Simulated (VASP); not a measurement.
# Cr (P6/mmm) in VASP: a series of runs, part 2 of 3

VASP 6.6.1.

## Step 3: Single point, LDA (9.76 Å³/atom)

This run uses another cell than the first one, of 9.76 Å³/atom.

File INCAR:

```
PREC     = Accurate       # precision mode
ENCUT    = 520            # plane-wave cutoff, eV
EDIFF    = 1E-6           # SCF threshold, eV
ISMEAR   = -1             # smearing method
SIGMA    = 0.1            # smearing width, eV
LREAL    = F              # projectors in reciprocal space
LASPH    = T              # aspherical terms in the spheres
NELM     = 80             # most SCF steps
ALGO     = Normal         # electronic algorithm
ISIF     = 2              # what is computed and relaxed
LWAVE    = F              # write WAVECAR
LCHARG   = F              # write CHGCAR
NBANDS   = 25             # bands
```

File KPOINTS:

```
Automatic mesh
0
Gamma
  10 10 16
```

File POSCAR:

```
Cr
1.0
    3.9783193456      0.0000000000      0.0000000000
   -1.9891596728      3.4453256177      0.0000000000
    0.0000000000      0.0000000000      2.1370117842
Cr
3
Direct
    1.0000000000      0.0000000000      0.0000000000
    0.3333333333      0.6666666667      0.5000000000
    0.6666666667      0.3333333333      0.5000000000
```

Potentials or basis: VASP PAW LDA potentials, release 64 (Cr_pv).

Started as:

```bash
$ cat potpaw_LDA.64/Cr_pv/POTCAR > POTCAR
$ mpirun -np 1 vasp_std > vasp.out
```

OUTCAR:

```text
PREC = Accurate
   ENCUT = 520
   EDIFF = 1E-6
   ISMEAR = -1
   LREAL = F
   LASPH = T
   NELM = 80
   ISIF = 2

 ion  position               nearest neighbor table
   1  0.000  0.000  0.000-   2 2.53   3 2.53   2 2.53   3 2.53   3 2.53   3 2.53   2 2.53   2 2.53
                             3 2.53   3 2.53   2 2.53   2 2.53
   2  0.333  0.667  0.500-   3 2.30   3 2.30   3 2.30   1 2.53   1 2.53   1 2.53   1 2.53   1 2.53
                             1 2.53   3 3.14   3 3.14   3 3.14   3 3.14   3 3.14   3 3.14
   3  0.667  0.333  0.500-   2 2.30   2 2.30   2 2.30   1 2.53   1 2.53   1 2.53   1 2.53   1 2.53
                             1 2.53   2 3.14   2 3.14   2 3.14   2 3.14   2 3.14   2 3.14

  LATTYP: Found a hexagonal cell.
 ALAT       =     3.9783193456
 C/A-ratio  =     0.5371644653

  Lattice vectors:

 A1 = (   3.9783193456,   0.0000000000,   0.0000000000)
 A2 = (  -1.9891596728,   3.4453256177,   0.0000000000)
 A3 = (   0.0000000000,   0.0000000000,   2.1370117842)

Analysis of symmetry for initial positions (statically):
=====================================================================
 Subroutine PRICEL returns:
 Original cell was already a primitive cell.

 Routine SETGRP: Setting up the symmetry group for a
 hexagonal supercell.

 Subroutine GETGRP returns: Found 24 space group operations
 (whereof 24 operations were pure point group operations)
 out of a pool of 24 trial point group operations.

The static configuration has the point symmetry D_6h.

Analysis of symmetry for dynamics (positions and initial velocities):
=====================================================================
 Subroutine PRICEL returns:
 Original cell was already a primitive cell.

 Routine SETGRP: Setting up the symmetry group for a
 hexagonal supercell.

 Subroutine GETGRP returns: Found 24 space group operations
 (whereof 24 operations were pure point group operations)
 out of a pool of 24 trial point group operations.

The dynamic configuration has the point symmetry D_6h.

 Subroutine INISYM returns: Found 24 space group operations
 (whereof 24 operations are pure point group operations),
 and found     1 'primitive' translations

----------------------------------------------------------------------------------------

                                     Primitive cell

  volume of cell :      29.2912

  direct lattice vectors                    reciprocal lattice vectors
     3.978319346  0.000000000  0.000000000     0.251362425  0.145124164  0.000000000
    -1.989159673  3.445325618  0.000000000     0.000000000  0.290248328  0.000000000
     0.000000000  0.000000000  2.137011784     0.000000000  0.000000000  0.467943138

  length of vectors
     3.978319346  3.978319346  2.137011784     0.290248328  0.290248328  0.467943138

  position of ions in fractional coordinates (direct lattice)
     0.000000000  0.000000000  0.000000000
     0.333333333  0.666666667  0.500000000
     0.666666667  0.333333333  0.500000000

  ion indices of the primitive-cell ions
   primitive index   ion index
                 1           1
                 2           2
                 3           3

----------------------------------------------------------------------------------------

 KPOINTS: Automatic mesh

Automatic generation of k-mesh.
 Grid dimensions read from file:
 generate k-points for:   10   10   16

 Generating k-lattice:

  Cartesian coordinates                     Fractional coordinates (reciprocal lattice)
     0.025136243  0.014512416  0.000000000     0.100000000  0.000000000  0.000000000
     0.000000000  0.029024833  0.000000000     0.000000000  0.100000000  0.000000000
     0.000000000  0.000000000  0.029246446     0.000000000  0.000000000  0.062500000

  Length of vectors
     0.029024833  0.029024833  0.029246446

  Shift w.r.t. Gamma in fractional coordinates (k-lattice)
     0.000000000  0.000000000  0.000000000

 Subroutine IBZKPT returns following result:
 ===========================================

 Found    126 irreducible k-points:

 Following reciprocal coordinates:
            Coordinates               Weight
  0.000000  0.000000  0.000000      1.000000
  0.100000 -0.000000  0.000000      6.000000
  0.200000 -0.000000  0.000000      6.000000
  0.300000  0.000000  0.000000      6.000000
  0.400000 -0.000000  0.000000      6.000000
  0.500000 -0.000000  0.000000      3.000000
[... 16 lines left out ...]
  0.300000  0.100000  0.062500     24.000000
  0.400000  0.100000  0.062500     24.000000
 [... further k-points ...]
   k-points           NKPTS =    126   k-points in BZ     NKDIM =    126   number of bands    NBANDS=     25
   number of dos      NEDOS =    301   number of ions     NIONS =      3
   total plane-waves  NPLWV =  14400
   dimension x,y,z NGX =    30 NGY =   30 NGZ =   16
   dimension x,y,z NGXF=    60 NGYF=   60 NGZF=   32
   ions per type =               3
   NGX,Y,Z   is equivalent  to a cutoff of  12.54, 12.54, 12.45 a.u.
   NGXF,Y,Z  is equivalent  to a cutoff of  25.07, 25.07, 24.89 a.u.
 SYSTEM =  unknown system
   PREC   = accura    normal or accurate (medium, high low for compatibility)
   ISTART =      0    job   : 0-new  1-cont  2-samecut
   ICHARG =      2    charge: 1-file 2-atom 10-const
   ISPIN  =      1    spin polarized calculation?
   LNONCOLLINEAR =      F non collinear calculations
   LSORBIT =      F    spin-orbit coupling
   LASPH  =      T    aspherical Exc in radial PAW
   ENCUT  =  520.0 eV  38.22 Ry    6.18 a.u.   7.40  7.40  3.97*2*pi/ulx,y,z
   NELM   =     80;   NELMIN=  2; NELMDL= -5     # of ELM steps
   EDIFF  = 0.1E-05   stopping-criterion for ELM
   LREAL  =      F    real-space projection
   EDIFFG = 0.1E-04   stopping-criterion for IOM
   NSW    =      0    number of steps for IOM
   IBRION =     -1    ionic relax: 0-MD 1-quasi-New 2-CG
   NFREE  =      0    steps in history (QN), initial steepest desc. (CG)
   ISIF   =      2    stress and relaxation
   ISYM   =      2    0-nonsym 1-usesym 2-fastsym
   POTIM  = 0.5000    time-step for ionic-motion
   TEBEG  =    0.0;   TEEND  =   0.0 temperature during run
   PSTRESS=    0.0 pullay stress
   NELECT =      36.0000    total number of electrons
   NUPDOWN=      -1.0000    fix difference up-down
   EMIN   =  10.00;   EMAX   =-10.00  energy-range for DOS
   EFERMI =   0.00;   METHOD = LEGACY
   ISMEAR =    -1;   SIGMA  =   0.10  broadening in eV -4-tet -1-fermi 0-gaus
   EFERMI_NEDOS =   21; number of points for ismear=-14 and -15
   IALGO  =     38    algorithm
   IMIX   =      4    mixing-type and parameters
     AMIX     =   0.40;   BMIX     =  1.00
     AMIX_MAG =   1.60;   BMIX_MAG =  1.00
  volume/ion in A,a.u.               =       9.76        65.89
  Fermi-wavevector in a.u.,A,eV,Ry     =   1.753598  3.313820 41.839359  3.075106
  Thomas-Fermi vector in A             =   2.823702
   LORBIT       =      0    0 simple, 1 ext, 2 COOP (PROOUT), +10 PAW based schemes
   GGA     = CA    functional components
   LHFCALC =     F    Hartree Fock is set to
   AEXX    =    0.0000 exact exchange contribution
   IVDW    =     0    specifies the selected vdW correction
   LEPSILON=     F    determine dielectric tensor
   LRPA    =     F    only Hartree local field effects (RPA)
 non-spin polarized calculation
  energy-cutoff  :      520.00
  volume of cell :       29.29
 maximum number of plane-waves:       812
 NGX is ok and might be reduce to    30
   NGX = 15   NGY = 15   NGZ =  7

 number of electron      36.0000011 magnetization

 Free energy of the ion-electron system (eV)
  ---------------------------------------------------
  ext. energy  EPLUGINS =         0.00000000
  ---------------------------------------------------
  free energy    TOTEN  =       -30.40103382 eV

  energy without entropy =      -30.27334901  energy(sigma->0) =      -30.33719142

 E-fermi :  13.3180     XC(G=0): -14.9785

 val. band max:       13.3143333461   @ k =   0.2000   0.1000   0.1875
 cond. band min:      13.3199539663   @ k =   0.1000  -0.0000   0.2500
 fundamental gap:      0.0056206202
 Fermi energy:        13.3180171321

 k-point     1 :       0.0000    0.0000    0.0000
  band No.  band energies     occupation
      1     -29.6537      2.00000
      2     -29.6537      2.00000
      3     -29.5653      2.00000
      4     -29.5653      2.00000
      5     -28.6131      2.00000
      6     -28.6131      2.00000
[... 17 lines left out ...]
     24      16.7216      0.00000
     25      16.7216      0.00000
[... 621 lines left out ...]
      3     -29.3909      2.00000
      4     -29.0185      2.00000
      5     -28.9218      2.00000
      6     -28.7197      2.00000
[... 17 lines left out ...]
     24      16.1857      0.00000
     25      16.2976      0.00000

 [... further k-points ...]
[... 5 lines left out ...]
  --------------------------------------------------------------------------------------
  -------------------------------------------------------------------------------------
  Total        8.1716785      8.1716785      9.2155406      0.0000000      0.0000000     -0.0000000
  in kB      446.9768440    446.9768440    504.0743112      0.0000000      0.0000000     -0.0000000
  external PRESSURE =     466.0093331 kB  Pullay stress =       0.0000000 kB

 VOLUME and BASIS-vectors are now :
 -----------------------------------------------------------------------------
  energy-cutoff  :      520.00
  volume of cell :       29.29
      direct lattice vectors                 reciprocal lattice vectors
     3.978319346  0.000000000  0.000000000     0.251362425  0.145124164  0.000000000
    -1.989159673  3.445325618  0.000000000     0.000000000  0.290248328  0.000000000
     0.000000000  0.000000000  2.137011784     0.000000000  0.000000000  0.467943138

 POSITION                                       TOTAL-FORCE (eV/Angst)
 -----------------------------------------------------------------------------------
      0.00000      0.00000      0.00000        -0.000000      0.000000      0.000000
     -0.00000      2.29688      1.06851         0.000000     -0.000000      0.000000
      1.98916      1.14844      1.06851        -0.000000      0.000000      0.000000
 -----------------------------------------------------------------------------------
    total drift:                               -0.000000      0.000000      0.000000

  FREE ENERGIE OF THE ION-ELECTRON SYSTEM (eV)
  ---------------------------------------------------
  free  energy   TOTEN  =       -30.4010338215 eV

  energy  without entropy=      -30.2733490105  energy(sigma->0) =      -30.33719142
```

It took 68 s on 1 thread of AMD EPYC 7R43 (Zen 3), shared host; peak memory 0.14 GiB.

Results:

```yaml
Free_energy: -30.4010 eV
Pressure: 46.6 GPa
Band_gap_on_the_k_mesh: zero (bands 18 and 19 overlap by 1.46 eV)
```

Stress tensor (GPa, compression positive):
```
44.70  0.00  0.00
 0.00 44.70  0.00
 0.00  0.00 50.41
```

Levels at points of the mesh, in eV from the Fermi level:
```tsv
k point	band 14	band 15	band 16	band 17	band 18	band 19	band 20	band 21	band 22	band 23
(0.00, 0.00, 0.00)	-2.56	-2.49	-2.49	-2.38	-0.54	-0.54	1.65	1.65	1.72	1.72
(0.50, 0.00, 0.00)	-3.10	-2.64	-2.31	-2.22	0.92	0.99	1.74	1.83	1.91	2.22
(0.00, 0.00, 0.50)	-2.56	-1.56	-1.33	-1.33	0.11	0.11	1.95	1.95	2.48	2.48
(0.50, 0.00, 0.50)	-2.48	-1.83	-1.82	-0.22	-0.19	1.09	1.51	1.90	1.95	3.26
```

Caveat: the cell stands under pressure; the run has no spin polarisation. Spin polarisation is off, so any magnetic state and its effect on volume and gap are missing.

(Part 2 of 3 ends here.)
